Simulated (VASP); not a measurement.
Wanted: the native input for a VASP 6.6.1 run.

* Task: single point
* Functional: PBEsol
* Potentials or basis: VASP PAW PBE potentials, release 64 (W_sv, S)
* Cutoff: 520 eV
* k mesh: 12 × 12 × 2
* Occupations: gaussian, width 0.02 eV
* Spin: no spin polarisation
* Dipole correction: no
* Further INCAR settings: ALGO = Normal; EDIFF = 1e-07; NBANDS = 20

The structure of WS2 lies in POSCAR:

```
WS2
1.0
    3.1457762274      0.0000000000      0.0000000000
   -1.5728881137      2.7243221276      0.0000000000
    0.0000000000      0.0000000000     17.7163250095
W S
1 2
Direct
    0.3333333333      0.6666666667      0.0000000000
    0.6666666667      0.3333333333      0.9115669597
    0.6666666667      0.3333333333      0.0884330403
```

These files were run (other wordings do the same):

INCAR

```
PREC = Accurate ; ENCUT = 520
EDIFF = 1E-7 ; ISMEAR = 0
SIGMA = 0.02 ; LREAL = F
LASPH = T ; NELM = 60
ALGO = Normal ; ISIF = 2
LWAVE = F ; LCHARG = F
GGA = PS ; NBANDS = 20
```

KPOINTS

```
regular mesh
0
Gamma
  12 12 2
```

Potentials or basis: VASP PAW PBE potentials, release 64 (W_sv, S).

Launch:

```console
$ cat potpaw_PBE.64/W_sv/POTCAR potpaw_PBE.64/S/POTCAR > POTCAR
$ mpirun -np 1 vasp_std > vasp.out
```

It gave:

```json
{
  "Largest force": "0.024 eV/Å",
  "Band gap on the k mesh": "1.94 eV"
}
```

Caveat: there is no dipole correction, which matters where the two faces differ; the PAW data sets were made with another functional, which shifts forces and pressure a little; spin-orbit coupling is left out, which moves the levels of the heavy elements.

Run time: 3.3 min on 1 thread of AMD EPYC 7R43 64-Core Processor (Zen 3), on a shared host, peak memory 0.27 GiB.
